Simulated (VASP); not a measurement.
# LiNbO3: single point with PBEsol

LiNbO3:

```xyz
10
Lattice="2.5758 1.4871 4.6230 -2.5758 1.4871 4.6230 0.0000 -2.9743 4.6230" Properties=species:S:1:pos:R:3 pbc="T T T"
Li    0.0000    0.0000    9.9355
Li    0.0000    0.0000    3.0010
Nb    0.0000    0.0000   13.7829
Nb    0.0000    0.0000    6.8484
O    -0.9304   -1.3041    8.4047
O    -0.6642    1.4578    8.4047
O     1.5946   -0.1537    8.4047
O     0.6642   -1.5165    6.0932
O     0.9812    1.3334    6.0932
O    -1.6454    0.1830    6.0932
```

This cell differs from its parent crystal: atoms moved along the polar distortion.

```
Program                : VASP 6.6.1
Task                   : single point
Functional             : PBEsol
Potentials or basis    : VASP PAW PBE potentials, release 64 (Li_sv, Nb_sv, O)
Cutoff                 : 750 eV
k mesh                 : 6 × 6 × 6
Occupations            : gaussian, width 0.01 eV
Spin                   : no spin polarisation
Dipole correction      : no
Further INCAR settings : ALGO = Normal; EDIFF = 1e-06; NBANDS = 45
```

```
Pressure               : 3.4 GPa
Largest force          : 2.095 eV/Å
Band gap on the k mesh : 4.09 eV (least direct gap 4.17 eV)
```

Forces on the atoms (eV/Å):
```
Li   0.000  0.000 -0.010
Li   0.000  0.000 -0.010
Nb   0.000  0.000  2.095
Nb   0.000  0.000  2.095
O    0.973  0.284 -0.695
O   -0.241 -0.984 -0.695
O   -0.732  0.701 -0.695
O    0.241 -0.984 -0.695
O    0.732  0.701 -0.695
O   -0.973  0.284 -0.695
```

Stress tensor (GPa, compression positive):
```
4.30 0.00 0.00
0.00 4.30 0.00
0.00 0.00 1.63
```

Levels at points of the mesh, in eV from the valence-band top:
| k point | band 32 | band 33 | band 34 | band 35 | band 36 | band 37 |
| --- | --- | --- | --- | --- | --- | --- |
| (0.00, 0.00, 0.00) | -0.39 | 0.00 | 0.00 | 4.48 | 4.48 | 4.93 |
| (0.50, 0.00, 0.00) | -0.24 | -0.15 | -0.15 | 4.16 | 4.16 | 5.15 |
| (0.50, 0.50, 0.00) | -0.52 | -0.36 | -0.24 | 4.52 | 4.57 | 4.97 |
| (0.50, 0.50, 0.50) | -0.36 | -0.36 | -0.36 | 4.98 | 4.98 | 5.32 |

Wall time 13 min on 1 thread of Oxide Virtual Turin-like Processor, on a shared host, peak memory 0.43 GiB.

Caveat: the cell differs from its parent crystal (atoms moved along the polar distortion); the cell stands under pressure; the PAW data sets were made with another functional, which shifts forces and pressure a little. A k mesh can miss the band edges.
